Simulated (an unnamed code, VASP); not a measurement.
## One calculation of Pd2Ru, two programs

```xyz
3
Lattice="-1.6493 1.6493 4.1219 1.6493 -1.6493 4.1219 1.6493 1.6493 -4.1219" Properties=species:S:1:pos:R:3 pbc="T T T"
Ru    0.0000    0.0000    0.0000
Pd    0.0000    0.0000    5.4710
Pd    0.0000    0.0000    2.7727
```

Alike in both runs: functional PBE; k mesh 20 × 20 × 20; occupations gaussian, width 0.1 eV; no spin polarisation.

The unnamed code relaxed the structure, and its values are those at the end. VASP's run is a single point on that final structure, the one shown.

|  | VASP | unnamed code |
| --- | --- | --- |
| version | VASP 6.6.1 | unnamed code |
| potentials or method | VASP PAW PBE potentials, release 64 (Ru_pv, Pd) | scalar-relativistic, plane waves, PAW |
| plane-wave cutoff (eV) | 520 | 420 |
| valence electrons in the cell | 34 | 52 |

|  | VASP | unnamed code | unnamed code less VASP |
| --- | --- | --- | --- |
| gap on the k mesh at the Fermi level (eV) | none | none | - |
| pressure (GPa) | -0.3 | 0.0 | +0.28 |

A gap of «none» marks a metal or a gap that the smearing closes. With one functional, cell and mesh, what is left measures potentials, basis and numerics. VASP's potentials hold 34 valence electrons a cell and the unnamed code's 52, so a difference there can come from the potentials and not from the codes.

Run times:

|  | unnamed code | VASP |
| --- | --- | --- |
| wall time | 223 s | not given |
| run on | 1 thread | 1 core |
| processor | Arm Neoverse V1 | Intel Xeon 6975P-C (Granite Rapids) |
| launch command | `dft run input.yaml --threads 1 --pin off --max-ram 2560MiB --backend cpu --events-out ev --progress --plain --runs-dir out` | `mpirun -np 1 vasp_std > vasp.out` |

Each run was timed once on a host shared with other jobs, which can slow it. The unnamed code's time covers its whole relaxation, of 5 steps. The unnamed code was a development build. These times show the scale of the cost.
